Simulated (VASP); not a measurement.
A run of VASP 6.6.1 is set up as follows.

File POSCAR:

```
Sm
1.0
   -2.1431599213      2.1431599213      2.1431599213
    2.1431599213     -2.1431599213      2.1431599213
    2.1431599213      2.1431599213     -2.1431599213
Sm
1
Direct
    0.0000000000      0.0000000000      0.0000000000
```

INCAR.step1

```
SYSTEM = Sm
ALGO = Normal
EDIFF = 1E-6
ENCUT = 520
GGA = PE
ISIF = 2
ISMEAR = -1
ISPIN = 2
LASPH = .True.
LCHARG = .True.
LMAXMIX = 6
LREAL = .False.
LWAVE = .False.
MAGMOM = 5
NBANDS = 18
NELM = 150
PREC = Accurate
SIGMA = 0.05
```

The input KPOINTS.step1:

```
k-points
0
Gamma
  15 15 15
  0 0 0
```

The input INCAR.step2:

```
SYSTEM = Sm
ALGO = Normal
EDIFF = 1E-6
ENCUT = 520
GGA = PE
ICHARG = 11
ISIF = 2
ISMEAR = -5
ISPIN = 2
LASPH = .True.
LCHARG = .False.
LMAXMIX = 6
LORBIT = 11
LREAL = .False.
LWAVE = .False.
MAGMOM = 5
NEDOS = 1001
NELM = 150
PREC = Accurate
SIGMA = 0.05
```

The input KPOINTS.step2:

```
k-points
0
Gamma
  23 23 23
  0 0 0
```

Potentials or basis: VASP PAW PBE potentials, release 64 (Sm).

The run is started by

```console
$ cat potpaw_PBE.64/Sm/POTCAR > POTCAR
$ cp INCAR.step1 INCAR
$ cp KPOINTS.step1 KPOINTS
$ mpirun -np 1 vasp_std > vasp.out
$ cp INCAR.step2 INCAR
$ cp KPOINTS.step2 KPOINTS
$ mpirun -np 1 vasp_std > vasp.out
```

Question: What does it give for the site moments?

Answer: Sm +5.67 μB.

Question: What does it give for the net moment?

Answer: 6.45 μB per cell.

Caveat: the magnetic or orbital state may not be the lowest. The state reached can hang on the start; a lower one may exist.

Run time: the VASP run behind this took 5.3 min on one MPI rank of Intel Xeon Platinum 8559C (Emerald Rapids). The host was shared with other jobs, which can slow a run.
